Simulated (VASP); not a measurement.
Set up this calculation in VASP 6.6.1, as the native input.

- Task: single point
- Functional: PBE
- Potentials or basis: VASP PAW PBE potentials, release 64 (H, Al, Zr_sv)
- Cutoff: 500 eV
- k mesh: 5 × 5 × 4
- Occupations: fermi-dirac, width 0.1 eV
- Spin: no spin polarisation
- Dipole correction: no
- Further INCAR settings: ALGO = Normal; EDIFF = 1e-06; NBANDS = 25

The structure of ZrAlH lies in POSCAR:

```
ZrAlH
1.0
    3.5077730000      0.0000000000      0.0000000000
    1.7538870000     -5.3720910000      0.0000000000
    0.0000000000      0.0000000000     -4.2328730000
H Al Zr
2 2 2
Direct
    0.2152000000      0.5696000000      0.7500000000
    0.7848000000      0.4304000000      0.2500000000
    0.5710000000      0.8580000000      0.7500000000
    0.4290000000      0.1420000000      0.2500000000
    0.8600000000      0.2800000000      0.7500000000
    0.1400000000      0.7200000000      0.2500000000
```

The input as run:

INCAR

```
  ALGO = Normal
  EDIFF = 1E-6
  ENCUT = 500
  GGA = PE
  GGA_COMPAT = F
  ISIF = 2
  ISMEAR = -1
  LASPH = T
  LCHARG = F
  LREAL = F
  LWAVE = F
  NBANDS = 25
  NELM = 120
  PREC = Accurate
  SIGMA = 0.1
```

KPOINTS

```
k-points
0
Gamma
  5 5 4
```

Potentials or basis: VASP PAW PBE potentials, release 64 (H, Al, Zr_sv).

Command:

```sh
$ cat potpaw_PBE.64/H/POTCAR potpaw_PBE.64/Al/POTCAR potpaw_PBE.64/Zr_sv/POTCAR > POTCAR
$ mpirun -np 1 vasp_std > vasp.out
```

It gave:

| Property | Result |
| --- | --- |
| Pressure | 0.7 GPa |
| Largest force | 1.989 eV/Å |
| Band gap on the k mesh | zero (bands 16 and 17 overlap by 0.57 eV) |

Caveat: the k points lie up to 0.38 Å⁻¹ apart, too coarse for converged energies and pressures of a metal; forces of over 1 eV/Å act on the atoms, so gaps and moduli don't describe the material at rest.

It took 61 s on 1 thread of Intel Xeon 8481C, with other jobs on the host, peak memory 0.21 GiB.
